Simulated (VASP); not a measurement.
TePb (CsCl type):

```xyz
2
Lattice="3.5627 0.0000 0.0000 0.0000 3.5627 0.0000 0.0000 0.0000 3.5627" Properties=species:S:1:pos:R:3 pbc="T T T"
Pb    0.0000    0.0000    0.0000
Te    1.7813    1.7813    1.7813
```

* Program: VASP 6.6.1
* Task: relaxation of cell and atoms
* Functional: PBE
* Potentials or basis: VASP PAW PBE potentials, release 64 (Pb_d, Te)
* Cutoff: 500 eV
* k mesh: 11 × 11 × 11
* Occupations: fermi-dirac, width 0.1 eV
* Spin: no spin polarisation

At the start: pressure 29.8 GPa; volume 22.61 Å³/atom.

**Question.** Where does the relaxation end?

**Answer.** Over 5 steps the energy falls by 630.1 meV/atom and the volume is 31.89 Å³/atom (+41.0 %); space group Pm-3m (No. 221, to 0.1 Å) before and after.

Step by step:
```
step  energy change (eV)  largest force (eV/Å)  pressure (GPa)  volume (Å³)
   1              0.0000                0.0000           29.81        45.22
   2             -0.9437                0.0000           -5.65        78.72
   3             -1.2599                0.0000            0.27        63.38
   4             -1.2602                0.0000           -0.08        63.91
   5             -1.2603                0.0000            0.01        63.78
```

Final structure:
```
Pb Te
1.0
     3.99534    0.00000    0.00000
     0.00000    3.99534    0.00000
     0.00000    0.00000    3.99534
Pb Te
1 1
Direct
  0.00000 0.00000 0.00000
  0.50000 0.50000 0.50000
```

Caveat: the volume moved by over 15 % at a fixed basis, so the end points are rough.

Timing: the PBE cell relaxation behind this (2 atoms in its input) took 2.7 min (wall time) on one MPI rank of AMD EPYC 7R43 (Zen 3). The command was `mpirun -np 1 vasp_std > vasp.out`. The host was shared, so the time is rough.
